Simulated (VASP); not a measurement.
# Nb32H (a cell with a defect) in VASP: notebook

The runs below take Nb32H (a cell with a defect) through single point, with PBE.

All numbers are computed with VASP 6.6.1; they aren't measurements. Logs are shortened: lines on timing, memory, paths and dates and some standing lists are left out, and cuts for length are marked.

### Step 1. The cell of the first run

The cell holds a defect, 33 atoms: a = 9.365 Å, b = 9.365 Å, c = 9.365 Å, α = 60.00°, β = 60.00°, γ = 60.00°.

### Step 2. Single point, PBE (with an interstitial atom, then relaxed in part)

Input file INCAR:

```
  PREC = Accurate
  ENCUT = 520
  EDIFF = 1E-6
  ISMEAR = 0
  SIGMA = 0.1
  LREAL = Auto
  LASPH = True
  NELM = 100
  ALGO = Normal
  ISIF = 2
  LWAVE = False
  LCHARG = False
  GGA = PE
  NBANDS = 230
  LUSENCCL = False
```

Input file KPOINTS:

```
Automatic mesh
0
Gamma
  3 3 3
```

Input file POSCAR:

```
Nb32H
1.0
    6.6222320028      6.6222320028      0.0000000000
    6.6222320028      0.0000000000     -6.6222320028
    0.0000000000      6.6222320028     -6.6222320028
Nb H
32 1
Direct
    0.0001443990      0.5005662736      0.4990146888
    0.1261474443      0.6266481810      0.6229789607
    0.2516903218      0.7488750194      0.7496427195
    0.3831564067      0.8674112115      0.8730164609
    0.0005057872      0.4999657885      0.0007761259
    0.1245443378      0.6249368639      0.1247083782
    0.2506984898      0.7488938422      0.2507418216
    0.3760895277      0.8744593812      0.3752660920
   -0.0000019208      0.0004859102      0.5014378782
    0.1255377515      0.1249780677      0.6236384010
    0.2521916689      0.2572755659      0.7422906998
    0.3755803715      0.3759639975      0.8736244712
   -0.0066703256     -0.0016647643      0.0012390490
    0.1239681294      0.1265900732      0.1321112709
    0.2500128114      0.2505231643      0.2513918951
    0.3761691550      0.3766359683      0.3729476190
    0.5012743082      0.5008149979      0.4987791831
    0.6265380546      0.6240019320      0.6238237354
    0.7523494160      0.7481914244      0.7490579383
    0.8739117002      0.8744088855      0.8752026347
    0.5023297180      0.4981602807     -0.0009096826
    0.6262296025      0.6243277668      0.1251262232
    0.7497409168      0.7493039390      0.2502991059
    0.8745894628      0.8749188403      0.3746630055
    0.5016553130     -0.0011808292      0.4996591272
    0.6255771510      0.1259929328      0.6236360075
    0.7499817618      0.2504331932      0.7491539107
    0.8745607597      0.3759440111      0.8745878774
    0.5016662943     -0.0001084431     -0.0002707217
    0.6238982154      0.1244112561      0.1252087793
    0.7505820960      0.2499857390      0.2507156439
    0.8747750661      0.3757635679      0.3755750361
    0.1884238095      0.0621987943      0.9373320286
```

Potentials or basis: VASP PAW PBE potentials, release 64 (Nb_sv, H).

Launch:

```
cat potpaw_PBE.64/Nb_sv/POTCAR potpaw_PBE.64/H/POTCAR > POTCAR
mpirun -np 1 vasp_std > vasp.out
```

OUTCAR:

```text
PREC = Accurate
   ENCUT = 520
   EDIFF = 1E-6
   ISMEAR = 0
   LREAL = Auto
   LASPH = True
   NELM = 100
   ISIF = 2
   GGA = PE

 ion  position               nearest neighbor table
   1  0.000  0.501  0.499-  18 2.86  32 2.86   6 2.86  24 2.86  28 2.87  10 2.87  16 2.88   2 2.88

   2  0.126  0.627  0.623-  11 2.82   7 2.85  19 2.86   9 2.86   3 2.86  17 2.87   1 2.88   5 2.89

   3  0.252  0.749  0.750-  12 2.85   4 2.86   8 2.86   2 2.86  18 2.87   6 2.87  10 2.88  20 2.89

   4  0.383  0.867  0.873-  33 1.92  19 2.82  21 2.82  25 2.86   3 2.86  29 2.89   7 2.89  13 2.98
                            11 2.98
   5  0.001  0.500  0.001-   6 2.85  14 2.86  22 2.86  20 2.86  32 2.87  12 2.87  28 2.88   2 2.89

   6  0.125  0.625  0.125-   5 2.85  13 2.86   1 2.86  15 2.86  23 2.87   3 2.87   7 2.88  21 2.89

   7  0.251  0.749  0.251-   2 2.85  16 2.85   8 2.87  22 2.87  24 2.88   6 2.88  14 2.89   4 2.89

   8  0.376  0.874  0.375-  17 2.86  23 2.86  25 2.86   3 2.86   7 2.87  29 2.87  15 2.88   9 2.88

   9  1.000  0.000  0.501-  14 2.82  10 2.85  20 2.86   2 2.86  26 2.86  32 2.87   8 2.88  24 2.89

  10  0.126  0.125  0.624-   9 2.85  15 2.85  27 2.87   1 2.87   3 2.88  25 2.88  13 2.89  11 2.89
[... 33 lines left out ...]
  27  0.750  0.250  0.749-  18 2.86  32 2.86  26 2.86  12 2.86  28 2.87  10 2.87  20 2.88  30 2.88

  28  0.875  0.376  0.875-  21 2.85  19 2.85  27 2.87   1 2.87  31 2.88   5 2.88  13 2.89  11 2.89

  29  0.502  1.000  1.000-  30 2.85  20 2.85   8 2.87  22 2.87  12 2.88  26 2.88  14 2.89   4 2.89

  30  0.624  0.124  0.125-  13 2.83  29 2.85  21 2.86  15 2.86  25 2.86  23 2.87  27 2.88  31 2.89

  31  0.751  0.250  0.251-  26 2.85  14 2.86  22 2.86  16 2.86  32 2.87  24 2.87  28 2.88  30 2.89

  32  0.875  0.376  0.376-  17 2.86  23 2.86  27 2.86   1 2.86   5 2.87  31 2.87  15 2.87   9 2.87

  33  0.188  0.062  0.937-   4 1.92  14 1.92  11 1.92  13 1.92

  LATTYP: Found a face centered cubic cell.
 ALAT       =    13.2444640056

  Lattice vectors:

 A1 = (   6.6222320028,   6.6222320028,   0.0000000000)
 A2 = (   6.6222320028,   0.0000000000,  -6.6222320028)
 A3 = (   0.0000000000,   6.6222320028,  -6.6222320028)

Analysis of symmetry for initial positions (statically):
=====================================================================
 Subroutine PRICEL returns:
 Original cell was already a primitive cell.

 Routine SETGRP: Setting up the symmetry group for a
 face centered cubic supercell.

 Subroutine GETGRP returns: Found  1 space group operations
 (whereof  1 operations were pure point group operations)
 out of a pool of 48 trial point group operations.

The static configuration has the point symmetry C_1 .

Analysis of symmetry for dynamics (positions and initial velocities):
=====================================================================
 Subroutine PRICEL returns:
 Original cell was already a primitive cell.

 Routine SETGRP: Setting up the symmetry group for a
 face centered cubic supercell.

 Subroutine GETGRP returns: Found  1 space group operations
 (whereof  1 operations were pure point group operations)
 out of a pool of 48 trial point group operations.

The dynamic configuration has the point symmetry C_1 .

 Subroutine INISYM returns: Found  1 space group operations
 (whereof  1 operations are pure point group operations),
 and found     1 'primitive' translations

----------------------------------------------------------------------------------------

                                     Primitive cell

  volume of cell :     580.8222

  direct lattice vectors                    reciprocal lattice vectors
     6.622232003  6.622232003  0.000000000     0.075503244  0.075503244  0.075503244
     6.622232003  0.000000000 -6.622232003     0.075503244 -0.075503244 -0.075503244
     0.000000000  6.622232003 -6.622232003    -0.075503244  0.075503244 -0.075503244

  length of vectors
     9.365250312  9.365250312  9.365250312     0.130775455  0.130775455  0.130775455

  position of ions in fractional coordinates (direct lattice)
     0.000144399  0.500566274  0.499014689
     0.126147444  0.626648181  0.622978961
     0.251690322  0.748875019  0.749642720
     0.383156407  0.867411211  0.873016461
     0.000505787  0.499965788  0.000776126
     0.124544338  0.624936864  0.124708378
[... 25 lines left out ...]
     0.874775066  0.375763568  0.375575036
     0.188423810  0.062198794  0.937332029

  ion indices of the primitive-cell ions
   primitive index   ion index
                 1           1
                 2           2
                 3           3
                 4           4
                 5           5
                 6           6
[... 25 lines left out ...]
                32          32
                33          33

----------------------------------------------------------------------------------------

 KPOINTS: Automatic mesh

Automatic generation of k-mesh.
 Grid dimensions read from file:
 generate k-points for:    3    3    3

 Generating k-lattice:

  Cartesian coordinates                     Fractional coordinates (reciprocal lattice)
     0.025167748  0.025167748  0.025167748     0.333333333  0.000000000  0.000000000
     0.025167748 -0.025167748 -0.025167748     0.000000000  0.333333333  0.000000000
    -0.025167748  0.025167748 -0.025167748     0.000000000  0.000000000  0.333333333

  Length of vectors
     0.043591818  0.043591818  0.043591818

  Shift w.r.t. Gamma in fractional coordinates (k-lattice)
     0.000000000  0.000000000  0.000000000

 Subroutine IBZKPT returns following result:
 ===========================================

 Found     14 irreducible k-points:

 Following reciprocal coordinates:
            Coordinates               Weight
  0.000000  0.000000  0.000000      1.000000
  0.333333  0.000000  0.000000      2.000000
  0.000000  0.333333  0.000000      2.000000
  0.000000  0.000000  0.333333      2.000000
  0.333333  0.333333  0.333333      2.000000
  0.333333  0.333333  0.000000      2.000000
  0.000000  0.333333  0.333333      2.000000
  0.333333  0.000000  0.333333      2.000000
 -0.333333  0.333333  0.000000      2.000000
  0.000000 -0.333333  0.333333      2.000000
  0.333333  0.000000 -0.333333      2.000000
  0.333333  0.333333 -0.333333      2.000000
 -0.333333  0.333333 -0.333333      2.000000
  0.333333 -0.333333 -0.333333      2.000000
   k-points           NKPTS =     14   k-points in BZ     NKDIM =     14   number of bands    NBANDS=    230
   number of dos      NEDOS =    301   number of ions     NIONS =     33
   total plane-waves  NPLWV = 343000
   dimension x,y,z NGX =    70 NGY =   70 NGZ =   70
   dimension x,y,z NGXF=   140 NGYF=  140 NGZF=  140
   ions per type =              32   1
   NGX,Y,Z   is equivalent  to a cutoff of  12.43, 12.43, 12.43 a.u.
   NGXF,Y,Z  is equivalent  to a cutoff of  24.85, 24.85, 24.85 a.u.
 SYSTEM =  unknown system
   PREC   = accura    normal or accurate (medium, high low for compatibility)
   ISTART =      0    job   : 0-new  1-cont  2-samecut
   ICHARG =      2    charge: 1-file 2-atom 10-const
   ISPIN  =      1    spin polarized calculation?
   LNONCOLLINEAR =      F non collinear calculations
   LSORBIT =      F    spin-orbit coupling
   LASPH  =      T    aspherical Exc in radial PAW
   ENCUT  =  520.0 eV  38.22 Ry    6.18 a.u.  17.41 17.41 17.41*2*pi/ulx,y,z
   NELM   =    100;   NELMIN=  2; NELMDL= -5     # of ELM steps
   EDIFF  = 0.1E-05   stopping-criterion for ELM
   LREAL  =      T    real-space projection
   EDIFFG = 0.1E-04   stopping-criterion for IOM
   NSW    =      0    number of steps for IOM
   IBRION =     -1    ionic relax: 0-MD 1-quasi-New 2-CG
   NFREE  =      0    steps in history (QN), initial steepest desc. (CG)
   ISIF   =      2    stress and relaxation
   ISYM   =      2    0-nonsym 1-usesym 2-fastsym
   POTIM  = 0.5000    time-step for ionic-motion
   TEBEG  =    0.0;   TEEND  =   0.0 temperature during run
   PSTRESS=    0.0 pullay stress
   NELECT =     417.0000    total number of electrons
   NUPDOWN=      -1.0000    fix difference up-down
   EMIN   =  10.00;   EMAX   =-10.00  energy-range for DOS
   EFERMI =   0.00;   METHOD = LEGACY
   ISMEAR =     0;   SIGMA  =   0.10  broadening in eV -4-tet -1-fermi 0-gaus
   EFERMI_NEDOS =   21; number of points for ismear=-14 and -15
   IALGO  =     38    algorithm
   IMIX   =      4    mixing-type and parameters
     AMIX     =   0.40;   BMIX     =  1.00
     AMIX_MAG =   1.60;   BMIX_MAG =  1.00
  volume/ion in A,a.u.               =      17.60       118.78
  Fermi-wavevector in a.u.,A,eV,Ry     =   1.465905  2.770159 29.237248  2.148877
  Thomas-Fermi vector in A             =   2.581706
   LORBIT       =      0    0 simple, 1 ext, 2 COOP (PROOUT), +10 PAW based schemes
   GGA     = PE    functional components
   LHFCALC =     F    Hartree Fock is set to
   AEXX    =    0.0000 exact exchange contribution
   IVDW    =     0    specifies the selected vdW correction
   LEPSILON=     F    determine dielectric tensor
   LRPA    =     F    only Hartree local field effects (RPA)
 non-spin polarized calculation
 Gauss-broadening in eV      SIGMA  =   0.10
  energy-cutoff  :      520.00
  volume of cell :      580.82
 maximum number of plane-waves:     15649
 NGX is ok and might be reduce to    70

 number of electron     416.9999997 magnetization

 Free energy of the ion-electron system (eV)
  ---------------------------------------------------
  ext. energy  EPLUGINS =         0.00000000
  ---------------------------------------------------
  free energy    TOTEN  =      -330.99042278 eV

  energy without entropy =     -330.81845763  energy(sigma->0) =     -330.90444020

 E-fermi :  11.0972     XC(G=0): -12.4763

 val. band max:       11.0893317755   @ k =  -0.3333   0.3333  -0.3333
 cond. band min:      11.1018352870   @ k =  -0.3333   0.3333   0.0000
 fundamental gap:      0.0125035115
 Fermi energy:        11.0972035091

 k-point     1 :       0.0000    0.0000    0.0000
  band No.  band energies     occupation
      1     -43.2769      2.00000
      2     -43.1441      2.00000
      3     -43.1440      2.00000
      4     -43.1343      2.00000
      5     -43.1325      2.00000
      6     -43.1133      2.00000
[... 3111 lines left out ...]
    219      11.4847      0.00000
    220      11.9554      0.00000
 [bands above 220 left out]

------------------------ aborting loop because EDIFF is reached ----------------------------------------

  FORCE on cell =-STRESS in cart. coord.  units (eV):
  Direction    XX          YY          ZZ          XY          YZ          ZX
  --------------------------------------------------------------------------------------
  -------------------------------------------------------------------------------------
  Total       -0.1884426     -0.1881411     -0.1588759     -0.0065945      0.0000319     -0.0009621
  in kB       -0.5198124     -0.5189805     -0.4382534     -0.0181906      0.0000881     -0.0026540
  external PRESSURE =      -0.4923488 kB  Pullay stress =       0.0000000 kB

 VOLUME and BASIS-vectors are now :
 -----------------------------------------------------------------------------
  energy-cutoff  :      520.00
  volume of cell :      580.82
      direct lattice vectors                 reciprocal lattice vectors
     6.622232003  6.622232003  0.000000000     0.075503244  0.075503244  0.075503244
     6.622232003  0.000000000 -6.622232003     0.075503244 -0.075503244 -0.075503244
     0.000000000  6.622232003 -6.622232003    -0.075503244  0.075503244 -0.075503244

 POSITION                                       TOTAL-FORCE (eV/Angst)
 -----------------------------------------------------------------------------------
      3.31582      3.30555     -6.61946         0.001920     -0.000001      0.000190
      4.98519      4.96089     -8.27532         0.001271     -0.000003      0.001619
      6.62598      6.63106     -9.92353         0.000196     -0.001189      0.006398
      8.28155      8.31867    -11.52552        -0.001056     -0.002323      0.001171
      3.31424      0.00849     -3.31603         0.001412     -0.001779     -0.002264
      4.96324      1.65061     -4.96432        -0.002266      0.002000     -0.001094
[... 25 lines left out ...]
      8.28136      8.28011     -4.97554        -0.000481      0.000927      0.005599
      1.65968      7.45502     -6.61913        -0.001487     -0.003988     -0.000372
 -----------------------------------------------------------------------------------
    total drift:                               -0.001088      0.006708     -0.003331

  FREE ENERGIE OF THE ION-ELECTRON SYSTEM (eV)
  ---------------------------------------------------
  free  energy   TOTEN  =      -330.9904227829 eV

  energy  without entropy=     -330.8184576255  energy(sigma->0) =     -330.90444020
```

It took 2.8 min on 1 × NVIDIA H100 80GB with 1 thread of Intel Xeon 8481C, shared host; peak memory 2.2 GiB.

Results:

```yaml
Free_energy: -330.9904 eV
Pressure: 0.0 GPa
Largest_force: 0.007 eV/Å
Band_gap_on_the_k_mesh: zero (an odd number of electrons rules out a gap without spin polarisation)
```

Forces in eV/Å, atoms in the order of the input:
```
Nb   0.002  0.000  0.000
Nb   0.001  0.000  0.002
Nb   0.000 -0.001  0.006
Nb  -0.001 -0.002  0.001
Nb   0.001 -0.002 -0.002
Nb  -0.002  0.002 -0.001
Nb  -0.002  0.006  0.002
Nb   0.000 -0.001 -0.003
Nb   0.004 -0.002 -0.002
Nb   0.001 -0.006  0.001
Nb   0.003  0.002 -0.001
Nb   0.004  0.002  0.000
Nb  -0.003 -0.001 -0.001
Nb   0.000  0.001 -0.003
Nb  -0.001  0.001 -0.005
Nb   0.001  0.000 -0.002
Nb   0.001  0.000 -0.001
Nb  -0.001  0.001 -0.005
Nb  -0.001  0.002  0.004
Nb  -0.003  0.001 -0.001
Nb   0.002  0.000  0.002
Nb  -0.001 -0.001  0.001
Nb  -0.001  0.001 -0.001
Nb  -0.004  0.001  0.001
Nb   0.001 -0.003  0.004
Nb   0.004  0.002  0.000
Nb  -0.004  0.002 -0.001
Nb   0.002 -0.006 -0.002
Nb   0.000  0.005  0.001
Nb  -0.002  0.001  0.001
Nb   0.000 -0.001 -0.004
Nb   0.000  0.001  0.006
H   -0.001 -0.004  0.000
```

Caveat: the cell differs from its parent crystal (with an interstitial atom, then relaxed in part).

### Step 3. Single point, PBE

Input file INCAR:

```
  ALGO = Normal
  EDIFF = 1E-6
  ENCUT = 520
  GGA = PE
  ISIF = 2
  ISMEAR = 0
  LASPH = T
  LCHARG = F
  LREAL = Auto
  LUSENCCL = F
  LWAVE = F
  NBANDS = 230
  NELM = 100
  PREC = Accurate
  SIGMA = 0.1
```

Input file KPOINTS:

```
k-points
0
Gamma
  3 3 3
```

Input file POSCAR:

```
Nb32H
1.0
    6.6222320028      6.6222320028      0.0000000000
    6.6222320028      0.0000000000     -6.6222320028
    0.0000000000      6.6222320028     -6.6222320028
Nb H
32 1
Direct
   -0.0004343702      0.5006149737      0.4993536165
    0.1255686904      0.6266968596      0.6233179385
    0.2511115587      0.7489236254      0.7499817279
    0.3825776564      0.8674599437      0.8733553880
   -0.0000729361      0.5000144964      0.0011150319
    0.1239655300      0.6249855786      0.1250473405
    0.2501197480      0.7489425012      0.2510807533
    0.3755107793      0.8745080960      0.3756050073
   -0.0005806955      0.0005346385      0.5017768176
    0.1249590017      0.1250268036      0.6239773083
    0.2516129002      0.2573242676      0.7426296750
    0.3750015854      0.3760127249      0.8739634156
   -0.0072490665     -0.0016160714      0.0015780178
    0.1233893647      0.1266387224      0.1324502071
    0.2494340276      0.2505718615      0.2517308363
    0.3755904352      0.3766846282      0.3732865292
    0.5006956112      0.5008636814      0.4991180464
    0.6259593440      0.6240506219      0.6241626688
    0.7517707018      0.7482400191      0.7493968798
    0.8733329635      0.8744575088      0.8755415844
    0.5017509955      0.4982089873     -0.0005707290
    0.6256508377      0.6243764939      0.1254650999
    0.7491621402      0.7493525594      0.2506380778
    0.8740106806      0.8749676087      0.3750018874
    0.5010765250     -0.0011320956      0.4999980367
    0.6249983387      0.1260416427      0.6239749677
    0.7494029955      0.2504819371      0.7494928444
    0.8739819894      0.3759926410      0.8749268370
    0.5010875485     -0.0000597986      0.0000682549
    0.6233194485      0.1244600007      0.1255477005
    0.7500033218      0.2500344294      0.2510546292
    0.8741963431      0.3758122637      0.3759138911
    0.1878450497      0.0622475171      0.9376709389
```

Potentials or basis: VASP PAW PBE potentials, release 64 (Nb_sv, H).

Launch:

```
cat potpaw_PBE.64/Nb_sv/POTCAR potpaw_PBE.64/H/POTCAR > POTCAR
mpirun -np 1 vasp_std > vasp.out
```

Run time: 2.5 min. Hardware: 1 × NVIDIA H100 80GB with 1 thread of Intel Xeon 8481C, shared host; peak memory 2.2 GiB.

It converged, with:

| Item | Value |
| --- | --- |
| Free energy | -330.9904 eV |
| Pressure | 0.0 GPa |
| Largest force | 0.007 eV/Å |
| Band gap on the k mesh | zero (an odd number of electrons rules out a gap without spin polarisation) |

Forces on the atoms (eV/Å):
```
Nb   0.001  0.000  0.000
Nb   0.001  0.000  0.002
Nb   0.000 -0.001  0.006
Nb  -0.001 -0.002  0.001
Nb   0.001 -0.002 -0.003
Nb  -0.002  0.002 -0.001
Nb  -0.002  0.006  0.002
Nb   0.000 -0.001 -0.003
Nb   0.004 -0.002 -0.002
Nb   0.002 -0.007  0.001
Nb   0.003  0.001 -0.001
Nb   0.005  0.002  0.001
Nb  -0.003 -0.002 -0.001
Nb  -0.001  0.001 -0.004
Nb  -0.002  0.001 -0.005
Nb   0.001  0.000 -0.001
Nb   0.001  0.000 -0.001
Nb   0.000  0.002 -0.005
Nb  -0.001  0.002  0.004
Nb  -0.003  0.001 -0.001
Nb   0.002 -0.001  0.001
Nb  -0.001 -0.001  0.001
Nb  -0.003  0.001  0.000
Nb  -0.003  0.001  0.002
Nb   0.001 -0.002  0.004
Nb   0.004  0.002  0.000
Nb  -0.004  0.002  0.000
Nb   0.002 -0.006 -0.001
Nb   0.001  0.006  0.001
Nb  -0.002  0.001  0.002
Nb   0.000 -0.001 -0.004
Nb   0.000  0.002  0.005
H   -0.002 -0.004 -0.001
```

Levels at points of the mesh, in eV from the Fermi level:
```tsv
k point	band 205	band 206	band 207	band 208	band 209	band 210	band 211	band 212
(0.00, 0.00, 0.00)	-1.06	-1.04	-1.01	-1.00	-1.00	0.36	0.36	0.37
```

(Part 1 of 2 ends here.)
